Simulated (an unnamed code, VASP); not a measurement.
# Ta4O in VASP and in the unnamed code

```
CELL_PARAMETERS angstrom
3.06280 0.00000 0.00000
0.00000 3.06280 0.00000
0.00000 0.00000 8.35119
ATOMIC_POSITIONS crystal
Ta 0.00000 0.00000 0.50000
Ta 0.50000 0.50000 0.78291
Ta 0.50000 0.50000 0.21709
Ta 0.00000 0.00000 0.00000
O 0.50000 0.50000 0.50000
```

Alike in both runs: task single point; functional PBE; k mesh 16 × 16 × 8; occupations gaussian, width 0.15 eV; no spin polarisation.

|  | VASP | unnamed code |
| --- | --- | --- |
| version | VASP 6.6.1 | unnamed code |
| potentials or method | VASP PAW PBE potentials, release 64 (Ta_pv, O) | scalar-relativistic, plane waves, PAW |
| plane-wave cutoff (eV) | 520 | 420 |
| valence electrons in the cell | 50 | 58 |

```csv
,VASP,unnamed code,unnamed code less VASP
gap on the k mesh at the Fermi level (eV),none,none,-
pressure (GPa),3.1,2.9,-0.23
"traceless stress, the component that is largest in VASP (GPa)",-10.32,-10.25,+0.073
rms of the force components (eV/Å),0.399,0.404,+0.0050
```

Atom by atom the forces differ by 0.005 eV/Å (rms over components). A gap of «none» marks a metal or a gap that the smearing closes. The functional is the same, so the differences come from potentials, cutoffs and numerics. VASP's potentials hold 50 valence electrons a cell and the unnamed code's 58, so a difference there can come from the potentials and not from the codes.

Spin-orbit coupling is off throughout.

Run times:

|  | VASP | unnamed code |
| --- | --- | --- |
| wall time | not given | 25 s |
| run on | 1 core | 1 thread |
| processor | Intel Xeon 6975P-C (Granite Rapids) | Arm Neoverse V2 |
| launch command | `mpirun -np 1 vasp_std > vasp.out` | `dft run input.yaml --threads 1 --pin off --max-ram 2560MiB --backend cpu --events-out ev --progress --plain --runs-dir out` |

Each time is that of a single run on a shared host, so it is rough. A run may also have computed things that aren't shown. The unnamed code was a development build. These times show the scale of the cost.
